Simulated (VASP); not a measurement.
# Ga15CuHN16 (a cell with a defect) in VASP: a series of runs

Aim: see how the results for Ga15CuHN16 (a cell with a defect) move with the level of theory and the settings. Levels: PBE, r2SCAN. Tasks: single point.

Program: VASP 6.6.1. These are calculated values, not measurements. Logs are shortened: lines on timing, memory, paths and dates and some standing lists are left out, and cuts for length are marked.

## (1) The cell of the first run

The cell holds a defect, 33 atoms: a = 6.437 Å, b = 6.437 Å, c = 10.487 Å, α = 90.00°, β = 90.00°, γ = 120.00°.

## (2) Single point, PBE

Contents of INCAR:

```
ALGO = Normal
EDIFF = 1E-6
ENCUT = 520
GGA = PE
GGA_COMPAT = False
ISIF = 2
ISMEAR = 0
ISYM = -1
LASPH = True
LCHARG = True
LELF = True
LREAL = Auto
LVHAR = True
LWAVE = False
NBANDS = 166
NELECT = 286.0
NELM = 120
PREC = Accurate
SIGMA = 0.01
```

Contents of KPOINTS:

```
explicit points
1
Reciprocal
  0.25000000   0.25000000   0.25000000 1
```

Contents of POSCAR:

```
Ga15CuHN16
1.0
    6.4372426918      0.0000000000      0.0000000000
   -3.2186213459      5.5748157015      0.0000000000
    0.0000000000      0.0000000000     10.4870679887
Ga N Cu H
15 16 1 1
Direct
    0.3404138320      0.1685994221      0.2417795574
    0.1699726354      0.3457457624      0.5084840428
    0.3421106479      0.1652163354      0.7479892643
    0.1679620751      0.3344067082      0.9994652714
    0.3323546834      0.6651135778      0.2498075314
    0.1652976567      0.8229896866      0.5079279882
    0.3408111563      0.6655284147      0.7549816132
    0.1677385919      0.8336215129      0.9992360190
    0.8331543377      0.1668624944      0.2510300450
    0.8418556518      0.1621027252      0.7509201754
    0.6701596403      0.3345776661      0.9993988250
    0.8319424454      0.6663537148      0.2491789922
    0.6582742143      0.8335235515      0.5045636249
    0.8398788672      0.6657814265      0.7507142250
    0.6682391638      0.8338862357      1.0007987615
    0.2700234511      0.1347131031      0.4277597433
    0.1666172232      0.3325026208      0.1892351470
    0.3377299871      0.1684744022      0.9382774110
    0.1762296128      0.3338382590      0.6929349103
    0.3313104086      0.6671268745      0.4393935718
    0.1655331366      0.8310909627      0.1888854217
    0.3358163445      0.6673494481      0.9414902755
    0.1736799849      0.8309952557      0.6922613195
    0.8309760607      0.1614547731      0.4470632867
    0.6714730239      0.3349981224      0.1889234939
    0.8347817448      0.1663598887      0.9391558150
    0.6790505889      0.3308099897      0.6854760006
    0.8296252951      0.6805087068      0.4415128423
    0.6666041795      0.8339362320      0.1908458141
    0.8347989812      0.6662853479      0.9387029871
    0.6715924852      0.8299042351      0.6915510917
    0.7271014182      0.3716485897      0.4999276290
    0.0913673859      0.0429939867      0.3960656519
```

Potentials or basis: VASP PAW PBE potentials, release 64 (Ga_d, N, Cu, H).

On the command line:

```console
cat potpaw_PBE.64/Ga_d/POTCAR potpaw_PBE.64/N/POTCAR potpaw_PBE.64/Cu/POTCAR potpaw_PBE.64/H/POTCAR > POTCAR
mpirun -np 1 vasp_std > vasp.out
```

OUTCAR:

```text
EDIFF = 1E-6
   ENCUT = 520
   GGA = PE
   ISIF = 2
   ISMEAR = 0
   ISYM = -1
   LASPH = True
   LREAL = Auto
   NELECT = 286.0
   NELM = 120
   PREC = Accurate

 ion  position               nearest neighbor table
   1  0.340  0.169  0.242-  25 1.93  17 1.96  21 1.96  16 1.99
   2  0.170  0.346  0.508-  20 1.93  19 1.94  16 1.96  24 2.00
   3  0.342  0.165  0.748-  19 1.95  23 1.95  27 1.99  18 2.00
   4  0.168  0.334  0.999-  22 1.95  26 1.96  18 1.98  17 1.99
   5  0.332  0.665  0.250-  17 1.96  21 1.96  29 1.96  20 1.99
   6  0.165  0.823  0.508-  20 1.93  23 1.93  16 1.96  28 2.00
[... 23 lines left out ...]
  30  0.835  0.666  0.939-  11 1.96   8 1.96  14 1.97  15 1.97
  31  0.672  0.830  0.692-  10 1.95  14 1.95   7 1.96  13 1.96
  32  0.727  0.372  0.500-  28 1.86  24 1.87  27 1.97
  33  0.091  0.043  0.396-  16 1.05

IMPORTANT INFORMATION: All symmetrisations will be switched off!
NOSYMM: (Re-)initialisation of all symmetry stuff for point group C_1.

----------------------------------------------------------------------------------------

                                     Primitive cell

  volume of cell :     376.3436

  direct lattice vectors                    reciprocal lattice vectors
     6.437242692  0.000000000  0.000000000     0.155346015  0.089689064  0.000000000
    -3.218621346  5.574815702  0.000000000     0.000000000  0.179378127  0.000000000
     0.000000000  0.000000000 10.487067989     0.000000000  0.000000000  0.095355537

  length of vectors
     6.437242692  6.437242692 10.487067989     0.179378127  0.179378127  0.095355537

  position of ions in fractional coordinates (direct lattice)
     0.340413832  0.168599422  0.241779557
     0.169972635  0.345745762  0.508484043
     0.342110648  0.165216335  0.747989264
     0.167962075  0.334406708  0.999465271
     0.332354683  0.665113578  0.249807531
     0.165297657  0.822989687  0.507927988
[... 25 lines left out ...]
     0.727101418  0.371648590  0.499927629
     0.091367386  0.042993987  0.396065652

  ion indices of the primitive-cell ions
   primitive index   ion index
                 1           1
                 2           2
                 3           3
                 4           4
                 5           5
                 6           6
[... 25 lines left out ...]
                32          32
                33          33

----------------------------------------------------------------------------------------

 KPOINTS: explicit points

Read explicit list of k-points.

 Found      1 k-points:

 Following reciprocal coordinates:
            Coordinates               Weight
  0.250000  0.250000  0.250000      1.000000
   k-points           NKPTS =      1   k-points in BZ     NKDIM =      1   number of bands    NBANDS=    166
   number of dos      NEDOS =    301   number of ions     NIONS =     33
   total plane-waves  NPLWV = 184320
   dimension x,y,z NGX =    48 NGY =   48 NGZ =   80
   dimension x,y,z NGXF=    96 NGYF=   96 NGZF=  160
   ions per type =              15  16   1   1
   NGX,Y,Z   is equivalent  to a cutoff of  12.40, 12.40, 12.68 a.u.
   NGXF,Y,Z  is equivalent  to a cutoff of  24.79, 24.79, 25.36 a.u.
 SYSTEM =  unknown system
   PREC   = accura    normal or accurate (medium, high low for compatibility)
   ISTART =      0    job   : 0-new  1-cont  2-samecut
   ICHARG =      2    charge: 1-file 2-atom 10-const
   ISPIN  =      1    spin polarized calculation?
   LNONCOLLINEAR =      F non collinear calculations
   LSORBIT =      F    spin-orbit coupling
   LASPH  =      T    aspherical Exc in radial PAW
   ENCUT  =  520.0 eV  38.22 Ry    6.18 a.u.  11.97 11.97 19.50*2*pi/ulx,y,z
   NELM   =    120;   NELMIN=  2; NELMDL= -5     # of ELM steps
   EDIFF  = 0.1E-05   stopping-criterion for ELM
   LREAL  =      T    real-space projection
   EDIFFG = 0.1E-04   stopping-criterion for IOM
   NSW    =      0    number of steps for IOM
   IBRION =     -1    ionic relax: 0-MD 1-quasi-New 2-CG
   NFREE  =      0    steps in history (QN), initial steepest desc. (CG)
   ISIF   =      2    stress and relaxation
   ISYM   =     -1    0-nonsym 1-usesym 2-fastsym
   POTIM  = 0.5000    time-step for ionic-motion
   TEBEG  =    0.0;   TEEND  =   0.0 temperature during run
   PSTRESS=    0.0 pullay stress
   NELECT =     286.0000    total number of electrons
   NUPDOWN=      -1.0000    fix difference up-down
   EMIN   =  10.00;   EMAX   =-10.00  energy-range for DOS
   EFERMI =   0.00;   METHOD = LEGACY
   ISMEAR =     0;   SIGMA  =   0.01  broadening in eV -4-tet -1-fermi 0-gaus
   EFERMI_NEDOS =   21; number of points for ismear=-14 and -15
   IALGO  =     38    algorithm
   IMIX   =      4    mixing-type and parameters
     AMIX     =   0.40;   BMIX     =  1.00
     AMIX_MAG =   1.60;   BMIX_MAG =  1.00
  volume/ion in A,a.u.               =      11.40        76.96
  Fermi-wavevector in a.u.,A,eV,Ry     =   1.493948  2.823151 30.366561  2.231879
  Thomas-Fermi vector in A             =   2.606283
   LORBIT       =      0    0 simple, 1 ext, 2 COOP (PROOUT), +10 PAW based schemes
   GGA     = PE    functional components
   LHFCALC =     F    Hartree Fock is set to
   AEXX    =    0.0000 exact exchange contribution
   IVDW    =     0    specifies the selected vdW correction
   LEPSILON=     F    determine dielectric tensor
   LRPA    =     F    only Hartree local field effects (RPA)
 non-spin polarized calculation
 Gauss-broadening in eV      SIGMA  =   0.01
  energy-cutoff  :      520.00
  volume of cell :      376.34
 maximum number of plane-waves:     10144
 NGX is ok and might be reduce to    48
   NGX = 23   NGY = 23   NGZ = 39

 number of electron     285.9999882 magnetization

 Free energy of the ion-electron system (eV)
  ---------------------------------------------------
  ext. energy  EPLUGINS =         0.00000000
  ---------------------------------------------------
  free energy    TOTEN  =      -203.75390403 eV

  energy without entropy =     -203.75390403  energy(sigma->0) =     -203.75390403

 E-fermi :   4.8912     XC(G=0): -11.4918

 val. band max:        4.7862786787   @ k =   0.2500   0.2500   0.2500
 cond. band min:       5.0394934174   @ k =   0.2500   0.2500   0.2500
 fundamental gap:      0.2532147387
 Fermi energy:         4.8912004487

 k-point     1 :       0.2500    0.2500    0.2500
  band No.  band energies     occupation
      1     -11.2571      2.00000
      2     -10.3936      2.00000
      3     -10.2556      2.00000
      4     -10.1919      2.00000
      5     -10.1043      2.00000
      6     -10.0544      2.00000
[... 147 lines left out ...]
    154      10.8723      0.00000
    155      10.9569      0.00000
 [bands above 155 left out]

------------------------ aborting loop because EDIFF is reached ----------------------------------------

  FORCE on cell =-STRESS in cart. coord.  units (eV):
  Direction    XX          YY          ZZ          XY          YZ          ZX
  --------------------------------------------------------------------------------------
  -------------------------------------------------------------------------------------
  Total       -4.1445164     -6.3358367     -6.5150546     -8.0439251      0.4995346      2.7421044
  in kB      -17.6441183    -26.9730513    -27.7360211    -34.2447593      2.1266289     11.6737420
  external PRESSURE =     -24.1177302 kB  Pullay stress =       0.0000000 kB

 VOLUME and BASIS-vectors are now :
 -----------------------------------------------------------------------------
  energy-cutoff  :      520.00
  volume of cell :      376.34
      direct lattice vectors                 reciprocal lattice vectors
     6.437242692  0.000000000  0.000000000     0.155346015  0.089689064  0.000000000
    -3.218621346  5.574815702  0.000000000     0.000000000  0.179378127  0.000000000
     0.000000000  0.000000000 10.487067989     0.000000000  0.000000000  0.095355537

 POSITION                                       TOTAL-FORCE (eV/Angst)
 -----------------------------------------------------------------------------------
      1.64867      0.93991      2.53556         0.009999      0.004566     -0.006314
     -0.01867      1.92747      5.33251        -0.015235      0.005750      0.003279
      1.67048      0.92105      7.84421         0.000481     -0.003111     -0.010735
      0.00488      1.86426     10.48146         0.001128      0.005809     -0.001579
     -0.00130      3.70789      2.61975        -0.000743      0.002987     -0.004884
     -1.58483      4.58802      5.32668         0.010221      0.008402      0.013508
[... 25 lines left out ...]
      3.48433      2.07187      5.24278        -0.021803     -0.043995     -0.020196
      0.44977      0.23968      4.15357        -0.035828     -0.014961     -0.014047
 -----------------------------------------------------------------------------------
    total drift:                               -0.002594     -0.001300      0.001556

  FREE ENERGIE OF THE ION-ELECTRON SYSTEM (eV)
  ---------------------------------------------------
  free  energy   TOTEN  =      -203.7539040304 eV

  energy  without entropy=     -203.7539040304  energy(sigma->0) =     -203.75390403
```

It took 7.6 min on 1 thread of Intel Xeon 8259CL, shared host; peak memory 0.46 GiB.

What came out:

- Free energy: -203.7539 eV
- Largest force: 0.059 eV/Å

Forces on the atoms (eV/Å):
```
Ga   0.010  0.005 -0.006
Ga  -0.015  0.006  0.003
Ga   0.000 -0.003 -0.011
Ga   0.001  0.006 -0.002
Ga  -0.001  0.003 -0.005
Ga   0.010  0.008  0.014
Ga  -0.003 -0.002 -0.001
Ga   0.003 -0.001  0.000
Ga  -0.004  0.000  0.006
Ga  -0.005 -0.001 -0.011
Ga  -0.001  0.003  0.000
Ga   0.000 -0.004 -0.001
Ga   0.011  0.004 -0.004
Ga  -0.002 -0.004 -0.003
Ga   0.000 -0.003 -0.005
N    0.024  0.022  0.010
N    0.001  0.003 -0.002
N    0.004 -0.001  0.008
N    0.001  0.000 -0.003
N   -0.003 -0.004  0.005
N    0.004 -0.001  0.000
N    0.001 -0.001  0.000
N    0.003  0.001 -0.010
N    0.043 -0.023 -0.010
N   -0.001  0.000  0.004
N   -0.004  0.000  0.006
N    0.002 -0.007  0.059
N   -0.017  0.053 -0.014
N    0.000 -0.002  0.003
N   -0.005 -0.001  0.004
N   -0.002  0.002  0.002
Cu  -0.022 -0.044 -0.020
H   -0.036 -0.015 -0.014
```

Levels at points of the mesh, in eV from the Fermi level:
```tsv
k point	band 139	band 140	band 141	band 142	band 143	band 144	band 145	band 146	band 147	band 148
(0.25, 0.25, 0.25)	-0.96	-0.79	-0.76	-0.67	-0.10	0.15	4.02	4.76	4.94	5.03
```

Caveat: the cell carries a net charge on a neutralising background, which shifts energy and pressure; the cell is charged against a uniform background, so pressure and absolute levels hang on convention.

## (3) Single point, r2SCAN

Contents of POSCAR:

```
Ga15CuHN16
1.0
    6.4372426918      0.0000000000      0.0000000000
   -3.2186213459      5.5748157015      0.0000000000
    0.0000000000      0.0000000000     10.4870679887
Ga N Cu H
15 16 1 1
Direct
    0.3488879893      0.1738251823      0.2432397207
    0.1608548478      0.3433189796      0.5027137174
    0.3357122203      0.1669320907      0.7491065195
    0.1677531295      0.3367691216      0.9996266336
    0.3383568155      0.6691386132      0.2491732704
    0.1566041825      0.8140907043      0.5038912805
    0.3372106793      0.6673635019      0.7500932795
    0.1674744366      0.8361291897      0.9991607364
    0.8395037516      0.1702371062      0.2523874606
    0.8319552005      0.1668945100      0.7491078485
    0.6691700425      0.3371223355      0.9960672847
    0.8379482627      0.6696537266      0.2502053209
    0.6702726663      0.8408949354      0.4978153569
    0.8302011968      0.6625027500      0.7494708092
    0.6685314904      0.8377113306      1.0003925617
    0.2709348519      0.1335038092      0.4253085663
    0.1738923046      0.3379183242      0.1863848696
    0.3326136241      0.1686873416      0.9396507379
    0.1677130628      0.3339256909      0.6901554251
    0.3361186702      0.6693910195      0.4376425342
    0.1731472221      0.8360223243      0.1859336840
    0.3355306427      0.6699863751      0.9379717725
    0.1664945491      0.8318229186      0.6915991551
    0.8352226185      0.1667563351      0.4356535509
    0.6772250723      0.3386728461      0.1845672147
    0.8364650524      0.1686944504      0.9391622068
    0.6648389946      0.3311104418      0.7021044592
    0.8349449764      0.6835922596      0.4319096577
    0.6700192341      0.8366744817      0.1868053744
    0.8354752510      0.6723701188      0.9397080843
    0.6685936722      0.8344435658      0.6884496444
    0.7154304089      0.3692258877      0.5151553019
    0.0904289694      0.0409807704      0.3951221231
```

Contents of INCAR.step1:

```
SYSTEM = Ga15CuHN16
ALGO = Normal ; EDIFF = 1E-5
ENCUT = 580 ; GGA = PE
GGA_COMPAT = .FALSE. ; ISMEAR = -1
ISYM = -1 ; LASPH = .TRUE.
LCHARG = .FALSE. ; LREAL = Auto
LWAVE = .TRUE. ; NBANDS = 166
NELECT = 288.0 ; NELM = 120
PREC = Accurate ; SIGMA = 0.01
```

Contents of INCAR.step2:

```
SYSTEM = Ga15CuHN16
ALGO = Normal ; EDIFF = 1E-6
ENCUT = 580 ; GGA_COMPAT = .FALSE.
ISIF = 2 ; ISMEAR = -1
ISTART = 1 ; ISYM = -1
LASPH = .TRUE. ; LCHARG = .FALSE.
LMIXTAU = .TRUE. ; LREAL = Auto
LWAVE = .FALSE. ; METAGGA = R2SCAN
NBANDS = 166 ; NELECT = 288.0
NELM = 120 ; PREC = Accurate
SIGMA = 0.01
```

KPOINTS is that of step 2.

Potentials or basis: VASP PAW PBE potentials, release 64 (Ga_d, N, Cu, H).

On the command line:

```console
cat potpaw_PBE.64/Ga_d/POTCAR potpaw_PBE.64/N/POTCAR potpaw_PBE.64/Cu/POTCAR potpaw_PBE.64/H/POTCAR > POTCAR
cp INCAR.step1 INCAR
mpirun -np 1 vasp_std > vasp.out
cp INCAR.step2 INCAR
mpirun -np 1 vasp_std > vasp.out
```

Wall time 32 min (1 thread of Intel Xeon 8259CL, shared host); peak memory 0.63 GiB.

Results (log left out):

- Free energy: -346.9758 eV
- Largest force: 0.309 eV/Å

Forces in eV/Å, atoms in the order of the input:
```
Ga  -0.039 -0.023  0.008
Ga  -0.037 -0.067 -0.029
Ga   0.032  0.023 -0.005
Ga   0.002 -0.013 -0.011
Ga  -0.002  0.007 -0.001
Ga  -0.070  0.017 -0.050
Ga  -0.003  0.006 -0.012
Ga  -0.002 -0.005  0.000
Ga  -0.022  0.008  0.031
Ga  -0.030  0.017 -0.007
Ga   0.007 -0.012  0.012
Ga  -0.005 -0.011  0.031
Ga   0.028  0.014 -0.026
Ga   0.003 -0.022 -0.004
Ga   0.010  0.000 -0.010
N   -0.235 -0.093 -0.075
N    0.010 -0.003 -0.008
N   -0.003 -0.001  0.006
N   -0.005  0.009 -0.005
N   -0.039 -0.012  0.023
N    0.006  0.004 -0.017
N   -0.002  0.000 -0.002
N    0.001 -0.017 -0.019
N    0.130 -0.048 -0.042
N   -0.023 -0.007  0.011
N   -0.004  0.005  0.002
N    0.010  0.004  0.118
N    0.041  0.077 -0.010
N    0.005 -0.003 -0.013
N   -0.001 -0.003 -0.002
N   -0.007 -0.004  0.022
Cu  -0.020  0.015 -0.001
H    0.263  0.137  0.086
```

Levels at points of the mesh, in eV from the Fermi level:
```csv
k point,band 141,band 142,band 143,band 144,band 145,band 146,band 147,band 148
"(0.25, 0.25, 0.25)",-1.31,-1.21,-0.42,-0.29,2.14,2.91,3.09,3.17
```

Caveat: the cell carries a net charge on a neutralising background, which shifts energy and pressure; the cell is charged against a uniform background, so pressure and absolute levels hang on convention; the PAW data sets were made with another functional, which shifts forces and pressure a little.

[end of part 1 of 2]
